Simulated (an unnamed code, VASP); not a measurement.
# One calculation of Sc, two programs

POSCAR

```
Sc
1.0
    4.9447896223      0.0000000000      0.0000000000
   -2.4723948112      4.2823134293      0.0000000000
    0.0000000000      0.0000000000      3.0829439507
Sc
3
Direct
    1.0000000000      1.0000000000      0.0000000000
    0.3333333333      0.6666666667      0.5000000000
    0.6666666667      0.3333333333      0.5000000000
```

Contents of INCAR.step1:

```
SYSTEM = Sc
PREC = Accurate ; ENCUT = 550
ISMEAR = -1 ; SIGMA = 0.1
LREAL = .FALSE. ; LASPH = .TRUE.
NELM = 120 ; NBANDS = 24
GGA = PE ; ALGO = Normal
EDIFF = 1E-5 ; LWAVE = .TRUE.
LCHARG = .FALSE. ; GGA_COMPAT = .FALSE.
```

File INCAR.step2:

```
SYSTEM = Sc
PREC = Accurate ; ENCUT = 550
EDIFF = 1E-6 ; ISMEAR = -1
SIGMA = 0.1 ; LREAL = .FALSE.
LASPH = .TRUE. ; NELM = 120
ALGO = Normal ; ISIF = 2
LWAVE = .FALSE. ; LCHARG = .FALSE.
METAGGA = R2SCAN ; LMIXTAU = .TRUE.
NBANDS = 24 ; ISTART = 1
GGA_COMPAT = .FALSE.
```

Contents of KPOINTS:

```
Automatic mesh
0
G
  8 8 11
  0 0 0
```

Input for the unnamed code:

```yaml
crystal:
  lattice:
    - [4.9447896223, 0.0, 0.0]
    - [-2.4723948112, 4.2823134293, 0.0]
    - [0.0, 0.0, 3.0829439507]
  atoms:
    - { symbol: Sc, position: [1.0, 1.0, 0.0] }
    - { symbol: Sc, position: [0.3333333333, 0.6666666667, 0.5] }
    - { symbol: Sc, position: [0.6666666667, 0.3333333333, 0.5] }
hamiltonian:
  xc: r2scan
  pseudopotentials:
    kind: paw
    paw:
      Sc: "pseudopotentials/Sc.paw"
basis:
  ecutwfc: 500
  fft_grid_basis: typed
kpoints:
  mp_grid: { grid: [8, 8, 11], shift: [0, 0, 0] }
magnetization:
  spin_polarized: false
scf:
  occupations: { method: fermi_dirac, width: 0.1 }
  lower_state_search: "off"
output:
  stress: true
  write_density: true
  write_potential: true
  elf: true
  volumetric_format: npy
```

Alike in both runs: task single point; functional r2SCAN; k mesh 8 × 8 × 11; occupations fermi-dirac, width 0.1 eV; no spin polarisation.

```csv
,VASP,unnamed code
version,VASP 6.6.1,unnamed code
potentials or method,"VASP PAW PBE potentials, release 64 (Sc_sv)","plane waves (500 eV) with PAW, scalar-relativistic"
plane-wave cutoff (eV),550,500
valence electrons in the cell,33,33
```

|  | VASP | unnamed code | unnamed code less VASP |
| --- | --- | --- | --- |
| pressure (GPa) | 8.8 | 8.5 | -0.31 |
| traceless stress, the component that is largest in VASP (GPa) | 0.32 | 0.34 | +0.020 |

VASP's potentials were made for PBE, not for r2SCAN. The functional is the same, so the differences come from potentials, cutoffs and numerics.

How long it took:

- unnamed code: 22 s of wall time on 1 thread of an Intel Xeon Platinum 8259CL (Skylake/Cascade Lake), started by `dft run input.yaml --threads 1 --pin off --max-ram 3584MiB --backend cpu --events-out ev --progress --plain --runs-dir out`.

Each run was timed once on a shared host, so it is rough. A time includes anything else that the run computed. The unnamed code was a development build. These times show the scale of the cost.
